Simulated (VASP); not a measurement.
# HfAl16Cl4 in VASP: single point with PBE

Aim: the single point of HfAl16Cl4 with PBE.

Program: VASP 6.6.1. These are calculated values, not measurements. Logs are shortened: lines on timing, memory, paths and dates and some standing lists are left out, and cuts for length are marked.

## Step 1: The cell of the first run

The cell holds a slab with vacuum, 21 atoms: a = 8.100 Å, b = 5.728 Å, c = 18.296 Å, α = 90.00°, β = 90.00°, γ = 90.00°.

## Step 2: Single point, PBE

INCAR

```
SYSTEM = HfAl16Cl4
PREC = Accurate ; ENCUT = 400
EDIFF = 1E-6 ; ISMEAR = 0
SIGMA = 0.1 ; LREAL = .False.
LASPH = .True. ; NELM = 120
ALGO = Normal ; ISIF = 2
LWAVE = .False. ; LCHARG = .True.
GGA = PE ; LELF = .True.
LVHAR = .True. ; NBANDS = 59
GGA_COMPAT = .False. ; NELMDL = -8
```

KPOINTS

```
Automatic mesh
0
Gamma
  2 3 1
  0 0 0
```

POSCAR

```
HfAl16Cl4
1.0
    8.1000000000      0.0000000000      0.0000000000
    0.0000000000      5.7275650000      0.0000000000
    0.0000000000      0.0000000000     18.2956740000
Al Hf Cl
16 1 4
Direct
    0.2500000000      0.2499999564      0.0546576748
    0.7500000000      0.2499999564      0.0546576748
    0.2500000000      0.7500000436      0.0546576748
    0.7500000000      0.7500000436      0.0546576748
    0.0000139506      0.0000096027      0.1246914435
    0.4999733333      0.0000099519      0.1246946683
   -0.0000217284      0.5000369267      0.1247315622
    0.5000096296      0.5000325618      0.1247316169
    0.2499811111      0.2500961578      0.2032131202
    0.7499801235      0.2500352244      0.2031926782
    0.2499811111      0.7500290263      0.2031679729
    0.7499803704      0.7500311214      0.2031403708
   -0.0000696296     -0.0000342205      0.2732057316
    0.5000198765     -0.0000309032      0.2732111974
   -0.0001256790      0.5001490162      0.2732556341
    0.5000745679      0.5001425562      0.2732574925
    0.2469951852      0.8918531697      0.5825184139
    0.0121825926      0.6617759903      0.5814371201
    0.4820287654      0.6622102063      0.5820432743
    0.2475862963      1.1243320678      0.4790235659
    0.2461998765      1.1203366527      0.6868200647
```

Potentials or basis: VASP PAW PBE potentials, release 64 (Al, Hf_pv, Cl).

Command:

```console
> cat potpaw_PBE.64/Al/POTCAR potpaw_PBE.64/Hf_pv/POTCAR potpaw_PBE.64/Cl/POTCAR > POTCAR
> mpirun -np 1 vasp_std > vasp.out
```

OUTCAR:

```text
SYSTEM = HfAl16Cl4
   PREC = Accurate
   ENCUT = 400
   EDIFF = 1E-6
   ISMEAR = 0
   LREAL = .False.
   LASPH = .True.
   NELM = 120
   ISIF = 2
   GGA = PE
   NELMDL = -8

 ion  position               nearest neighbor table
   1  0.250  0.250  0.055-   9 2.72   6 2.79   5 2.79   8 2.79   7 2.79   3 2.86   3 2.86
   2  0.750  0.250  0.055-  10 2.72   5 2.79   6 2.79   7 2.79   8 2.79   4 2.86   4 2.86
   3  0.250  0.750  0.055-  11 2.72   6 2.79   5 2.79   8 2.79   7 2.79   1 2.86   1 2.86
   4  0.750  0.750  0.055-  12 2.72   7 2.79   5 2.79   8 2.79   6 2.79   2 2.86   2 2.86
   5  0.000  0.000  0.125-  13 2.72   1 2.79   3 2.79   2 2.79   4 2.79   7 2.86   7 2.86  11 2.87
                            12 2.87   9 2.87  10 2.87
   6  0.500  0.000  0.125-  14 2.72   1 2.79   3 2.79   2 2.79   4 2.79   8 2.86   8 2.86  12 2.87
                            11 2.87  10 2.87   9 2.87
   7  1.000  0.500  0.125-  15 2.72   4 2.79   2 2.79   3 2.79   1 2.79   5 2.86   5 2.86  12 2.87
                            11 2.87  10 2.87   9 2.87
   8  0.500  0.500  0.125-  16 2.72   4 2.79   3 2.79   2 2.79   1 2.79   6 2.86   6 2.86  12 2.86
                            10 2.87  11 2.87   9 2.87
   9  0.250  0.250  0.203-   1 2.72  14 2.79  13 2.79  16 2.79  15 2.79  11 2.86  11 2.86   7 2.87
                             8 2.87   5 2.87   6 2.87
  10  0.750  0.250  0.203-   2 2.72  13 2.79  14 2.79  15 2.79  16 2.79  12 2.86  12 2.86   8 2.87
                             7 2.87   6 2.87   5 2.87
  11  0.250  0.750  0.203-   3 2.72  14 2.79  13 2.79  16 2.79  15 2.79   9 2.86   9 2.86   7 2.87
                             5 2.87   8 2.87   6 2.87
  12  0.750  0.750  0.203-   4 2.72  15 2.79  13 2.79  16 2.79  14 2.79  10 2.86  10 2.86   8 2.86
                             7 2.87   6 2.87   5 2.87
  13  1.000  1.000  0.273-   5 2.72  10 2.79  12 2.79  11 2.79   9 2.79  15 2.86  15 2.86
  14  0.500  1.000  0.273-   6 2.72  10 2.79  12 2.79  11 2.79   9 2.79  16 2.86  16 2.86
  15  1.000  0.500  0.273-   7 2.72  12 2.79  10 2.79  11 2.79   9 2.79  13 2.86  13 2.86
  16  0.500  0.500  0.273-   8 2.72  12 2.79  10 2.79  11 2.79   9 2.79  14 2.86  14 2.86
  17  0.247  0.892  0.583-  21 2.31  19 2.31  18 2.31  20 2.31
  18  0.012  0.662  0.581-  17 2.31
  19  0.482  0.662  0.582-  17 2.31
  20  0.248  0.124  0.479-  17 2.31
  21  0.246  0.120  0.687-  17 2.31

  LATTYP: Found a simple orthorhombic cell.
 ALAT       =     5.7275650000
 B/A-ratio  =     1.4142135445
 C/A-ratio  =     3.1943197502

  Lattice vectors:

 A1 = (   0.0000000000,  -5.7275650000,   0.0000000000)
 A2 = (   8.1000000000,   0.0000000000,   0.0000000000)
 A3 = (   0.0000000000,   0.0000000000,  18.2956740000)

Analysis of symmetry for initial positions (statically):
=====================================================================
 Subroutine PRICEL returns:
 Original cell was already a primitive cell.

 Routine SETGRP: Setting up the symmetry group for a
 simple orthorhombic supercell.

 Subroutine GETGRP returns: Found  1 space group operations
 (whereof  1 operations were pure point group operations)
 out of a pool of  8 trial point group operations.

The static configuration has the point symmetry C_1 .

Analysis of symmetry for dynamics (positions and initial velocities):
=====================================================================
 Subroutine PRICEL returns:
 Original cell was already a primitive cell.

 Routine SETGRP: Setting up the symmetry group for a
 simple orthorhombic supercell.

 Subroutine GETGRP returns: Found  1 space group operations
 (whereof  1 operations were pure point group operations)
 out of a pool of  8 trial point group operations.

The dynamic configuration has the point symmetry C_1 .

 Subroutine INISYM returns: Found  1 space group operations
 (whereof  1 operations are pure point group operations),
 and found     1 'primitive' translations

----------------------------------------------------------------------------------------

                                     Primitive cell

  volume of cell :     848.7963

  direct lattice vectors                    reciprocal lattice vectors
     8.100000000  0.000000000  0.000000000     0.123456790  0.000000000  0.000000000
     0.000000000  5.727565000  0.000000000     0.000000000  0.174594265  0.000000000
     0.000000000  0.000000000 18.295674000     0.000000000  0.000000000  0.054657729

  length of vectors
     8.100000000  5.727565000 18.295674000     0.123456790  0.174594265  0.054657729

  position of ions in fractional coordinates (direct lattice)
     0.250000000  0.249999956  0.054657675
     0.750000000  0.249999956  0.054657675
     0.250000000  0.750000044  0.054657675
     0.750000000  0.750000044  0.054657675
     0.000013951  0.000009603  0.124691443
     0.499973333  0.000009952  0.124694668
[... 13 lines left out ...]
     0.247586296  0.124332068  0.479023566
     0.246199877  0.120336653  0.686820065

  ion indices of the primitive-cell ions
   primitive index   ion index
                 1           1
                 2           2
                 3           3
                 4           4
                 5           5
                 6           6
[... 13 lines left out ...]
                20          20
                21          21

----------------------------------------------------------------------------------------

 KPOINTS: Automatic mesh

Automatic generation of k-mesh.
 Grid dimensions read from file:
 generate k-points for:    2    3    1

 Generating k-lattice:

  Cartesian coordinates                     Fractional coordinates (reciprocal lattice)
     0.061728395  0.000000000  0.000000000     0.500000000  0.000000000  0.000000000
     0.000000000  0.058198088  0.000000000     0.000000000  0.333333333  0.000000000
     0.000000000  0.000000000  0.054657729     0.000000000  0.000000000  1.000000000

  Length of vectors
     0.061728395  0.058198088  0.054657729

  Shift w.r.t. Gamma in fractional coordinates (k-lattice)
     0.000000000  0.000000000  0.000000000

 Subroutine IBZKPT returns following result:
 ===========================================

 Found      4 irreducible k-points:

 Following reciprocal coordinates:
            Coordinates               Weight
  0.000000  0.000000  0.000000      1.000000
  0.500000  0.000000  0.000000      1.000000
  0.000000  0.333333  0.000000      2.000000
  0.500000  0.333333  0.000000      2.000000
   k-points           NKPTS =      4   k-points in BZ     NKDIM =      4   number of bands    NBANDS=     59
   number of dos      NEDOS =    301   number of ions     NIONS =     21
   total plane-waves  NPLWV = 259200
   dimension x,y,z NGX =    54 NGY =   40 NGZ =  120
   dimension x,y,z NGXF=   108 NGYF=   80 NGZF=  240
   ions per type =              16   1   4
   NGX,Y,Z   is equivalent  to a cutoff of  11.08, 11.61, 10.90 a.u.
   NGXF,Y,Z  is equivalent  to a cutoff of  22.17, 23.22, 21.81 a.u.
 SYSTEM =  HfAl16Cl4
   PREC   = accura    normal or accurate (medium, high low for compatibility)
   ISTART =      0    job   : 0-new  1-cont  2-samecut
   ICHARG =      2    charge: 1-file 2-atom 10-const
   ISPIN  =      1    spin polarized calculation?
   LNONCOLLINEAR =      F non collinear calculations
   LSORBIT =      F    spin-orbit coupling
   LASPH  =      T    aspherical Exc in radial PAW
   ENCUT  =  400.0 eV  29.40 Ry    5.42 a.u.  13.21  9.34 29.84*2*pi/ulx,y,z
   NELM   =    120;   NELMIN=  2; NELMDL= -8     # of ELM steps
   EDIFF  = 0.1E-05   stopping-criterion for ELM
   LREAL  =      F    real-space projection
   EDIFFG = 0.1E-04   stopping-criterion for IOM
   NSW    =      0    number of steps for IOM
   IBRION =     -1    ionic relax: 0-MD 1-quasi-New 2-CG
   NFREE  =      0    steps in history (QN), initial steepest desc. (CG)
   ISIF   =      2    stress and relaxation
   ISYM   =      2    0-nonsym 1-usesym 2-fastsym
   POTIM  = 0.5000    time-step for ionic-motion
   TEBEG  =    0.0;   TEEND  =   0.0 temperature during run
   PSTRESS=    0.0 pullay stress
   NELECT =      86.0000    total number of electrons
   NUPDOWN=      -1.0000    fix difference up-down
   EMIN   =  10.00;   EMAX   =-10.00  energy-range for DOS
   EFERMI =   0.00;   METHOD = LEGACY
   ISMEAR =     0;   SIGMA  =   0.10  broadening in eV -4-tet -1-fermi 0-gaus
   EFERMI_NEDOS =   21; number of points for ismear=-14 and -15
   IALGO  =     38    algorithm
   IMIX   =      4    mixing-type and parameters
     AMIX     =   0.40;   BMIX     =  1.00
     AMIX_MAG =   1.60;   BMIX_MAG =  1.00
  volume/ion in A,a.u.               =      40.42       272.76
  Fermi-wavevector in a.u.,A,eV,Ry     =   0.763203  1.442244  7.925097  0.582478
  Thomas-Fermi vector in A             =   1.862833
   LORBIT       =      0    0 simple, 1 ext, 2 COOP (PROOUT), +10 PAW based schemes
   GGA     = PE    functional components
   LHFCALC =     F    Hartree Fock is set to
   AEXX    =    0.0000 exact exchange contribution
   IVDW    =     0    specifies the selected vdW correction
   LEPSILON=     F    determine dielectric tensor
   LRPA    =     F    only Hartree local field effects (RPA)
 non-spin polarized calculation
 Gauss-broadening in eV      SIGMA  =   0.10
  energy-cutoff  :      400.00
  volume of cell :      848.80
 maximum number of plane-waves:     15450
 NGX is ok and might be reduce to    54
   NGX = 27   NGY = 19   NGZ = 59

 number of electron      85.9999996 magnetization

 Free energy of the ion-electron system (eV)
  ---------------------------------------------------
  ext. energy  EPLUGINS =         0.00000000
  ---------------------------------------------------
  free energy    TOTEN  =       -80.65409529 eV

  energy without entropy =      -80.59840811  energy(sigma->0) =      -80.62625170

 E-fermi :   0.7418     XC(G=0):  -5.8477

 val. band max:        0.6192304534   @ k =   0.0000   0.3333   0.0000
 cond. band min:       0.7567986088   @ k =   0.0000   0.3333   0.0000
 fundamental gap:      0.1375681554
 Fermi energy:         0.7418371487

 k-point     1 :       0.0000    0.0000    0.0000
  band No.  band energies     occupation
      1     -32.2849      2.00000
      2     -32.2800      2.00000
      3     -32.2790      2.00000
      4     -15.9604      2.00000
      5     -15.6321      2.00000
      6     -15.6142      2.00000
[... 47 lines left out ...]
     54       2.7263      0.00000
     55       2.7276      0.00000

 k-point     2 :       0.5000    0.0000    0.0000
  band No.  band energies     occupation
      1     -32.2849      2.00000
      2     -32.2800      2.00000
      3     -32.2790      2.00000
      4     -15.9542      2.00000
      5     -15.6319      2.00000
      6     -15.6285      2.00000
[... 47 lines left out ...]
     54       2.5005      0.00000
     55       2.5009      0.00000

 k-point     3 :       0.0000    0.3333    0.0000
  band No.  band energies     occupation
      1     -32.2850      2.00000
      2     -32.2800      2.00000
      3     -32.2790      2.00000
      4     -15.9207      2.00000
      5     -15.6476      2.00000
      6     -15.6297      2.00000
[... 47 lines left out ...]
     54       2.8128      0.00000
     55       2.8180      0.00000

 k-point     4 :       0.5000    0.3333    0.0000
  band No.  band energies     occupation
      1     -32.2850      2.00000
      2     -32.2800      2.00000
      3     -32.2789      2.00000
      4     -15.9146      2.00000
      5     -15.6414      2.00000
      6     -15.6289      2.00000
[... 47 lines left out ...]
     54       2.8976      0.00000
     55       3.0764      0.00000
 [bands above 55 left out]

------------------------ aborting loop because EDIFF is reached ----------------------------------------

  FORCE on cell =-STRESS in cart. coord.  units (eV):
  Direction    XX          YY          ZZ          XY          YZ          ZX
  --------------------------------------------------------------------------------------
  -------------------------------------------------------------------------------------
  Total        8.4257456    -18.4007645     -0.4013317     -0.0010855     -0.0093589      0.0027438
  in kB       15.9043332    -34.7330556     -0.7575488     -0.0020489     -0.0176657      0.0051792
  external PRESSURE =      -6.5287571 kB  Pullay stress =       0.0000000 kB

 VOLUME and BASIS-vectors are now :
 -----------------------------------------------------------------------------
  energy-cutoff  :      400.00
  volume of cell :      848.80
      direct lattice vectors                 reciprocal lattice vectors
     8.100000000  0.000000000  0.000000000     0.123456790  0.000000000  0.000000000
     0.000000000  5.727565000  0.000000000     0.000000000  0.174594265  0.000000000
     0.000000000  0.000000000 18.295674000     0.000000000  0.000000000  0.054657729

 POSITION                                       TOTAL-FORCE (eV/Angst)
 -----------------------------------------------------------------------------------
      2.02500      1.43189      1.00000        -0.000062      0.001433      0.001567
      6.07500      1.43189      1.00000        -0.000107      0.002174      0.001283
      2.02500      4.29567      1.00000         0.000008     -0.000768      0.000075
      6.07500      4.29567      1.00000        -0.000180     -0.001685     -0.001406
      0.00011      0.00006      2.28131         0.000192      0.000103     -0.000473
      4.04978      0.00006      2.28137        -0.000204      0.000108     -0.000475
[... 13 lines left out ...]
      2.00545      0.71212      8.76406         0.000048     -0.054715      0.076031
      1.99422      0.68924     12.56584         0.000419     -0.053248     -0.077587
 -----------------------------------------------------------------------------------
    total drift:                                0.000085     -0.000581     -0.001052

  FREE ENERGIE OF THE ION-ELECTRON SYSTEM (eV)
  ---------------------------------------------------
  free  energy   TOTEN  =       -80.6540952896 eV

  energy  without entropy=      -80.5984081108  energy(sigma->0) =      -80.62625170
```

It took 6.8 min on 1 thread of Intel Xeon 8481C, shared host; peak memory 0.62 GiB.

What came out:

* Free energy: -80.6541 eV
* Largest force: 0.094 eV/Å
* Band gap on the k mesh: zero (filled and empty bands touch)

Forces in eV/Å, atoms in the order of the input:
```
Al   0.000  0.001  0.002
Al   0.000  0.002  0.001
Al   0.000 -0.001  0.000
Al   0.000 -0.002 -0.001
Al   0.000  0.000  0.000
Al   0.000  0.000  0.000
Al   0.000  0.000 -0.001
Al   0.000  0.000 -0.001
Al   0.000  0.000  0.001
Al   0.000  0.000  0.001
Al   0.000  0.000  0.000
Al   0.000  0.000  0.000
Al   0.000  0.000 -0.001
Al   0.000  0.000 -0.001
Al   0.000  0.000 -0.001
Al   0.000  0.000 -0.001
Hf   0.000  0.000  0.001
Cl   0.077  0.054  0.002
Cl  -0.077  0.053  0.001
Cl   0.000 -0.055  0.076
Cl   0.000 -0.053 -0.078
```

Levels at points of the mesh, in eV from the Fermi level:
| k point | band 40 | band 41 | band 42 | band 43 | band 44 | band 45 | band 46 | band 47 |
| --- | --- | --- | --- | --- | --- | --- | --- | --- |
| (0.00, 0.00, 0.00) | -1.04 | -0.66 | -0.66 | -0.59 | 0.16 | 0.16 | 0.25 | 1.21 |
| (0.50, 0.00, 0.00) | -0.93 | -0.93 | -0.83 | -0.83 | 0.53 | 0.54 | 0.54 | 0.54 |

Caveat: the k points lie up to 0.39 Å⁻¹ apart; there is no dipole correction, which matters where the two faces differ; spin-orbit coupling is left out, which moves the levels of the heavy elements.

The gap in the log of VASP goes by the Fermi energy; the results here count the filled bands.